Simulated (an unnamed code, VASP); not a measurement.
## SnH5 in VASP and in the unnamed code

```
Sn H
1.0
     0.00000    3.05084    3.05084
     3.05084    0.00000    3.05084
     3.05084    3.05084    0.00000
Sn H
1 5
Direct
  0.25000 0.25000 0.25000
  0.65497 0.65497 0.65497
  0.65497 0.65497 0.03508
  0.65497 0.03508 0.65497
  0.03508 0.65497 0.65497
  0.00000 0.00000 0.00000
```

Alike in both runs: task relaxation of cell and atoms; functional PBE; k mesh 6 × 6 × 6; occupations gaussian, width 0.1 eV; no spin polarisation.

```csv
,VASP,unnamed code
version,VASP 6.6.1,unnamed code
potentials or method,"VASP PAW PBE potentials, release 64 (Sn_d, H), cutoff 600 eV","scalar-relativistic, plane waves, PAW"
valence electrons in the cell,19,19
```

The unnamed code gave:

* gap on the k mesh at the Fermi level, each at its own relaxed structure (eV): none
* relaxed volume (Å³/atom): 6.82
* relaxed cell length with the largest relative difference (Å): 3.868

Problem. What did VASP give for the same quantities?

Solution. gap on the k mesh at the Fermi level, each at its own relaxed structure (eV): none; relaxed volume (Å³/atom): 6.79; relaxed cell length with the largest relative difference (Å): 3.863.

A gap of «none» marks a metal or a gap that the smearing closes.

Noted on VASP's run: the volume moved by over 15 %.

How long it took:

- unnamed code: 16 s of wall time on 1 thread of an Intel Xeon at 2.5 GHz (Skylake/Cascade Lake), started by `dft run input.yaml --threads 1 --pin off --max-ram 2560MiB --backend cpu --events-out ev --progress --plain --runs-dir out`.

Each time is that of a single run on a shared host, so it is rough. The unnamed code's time covers its whole relaxation, of 5 steps. The unnamed code was a development build. These times show the scale of the cost.
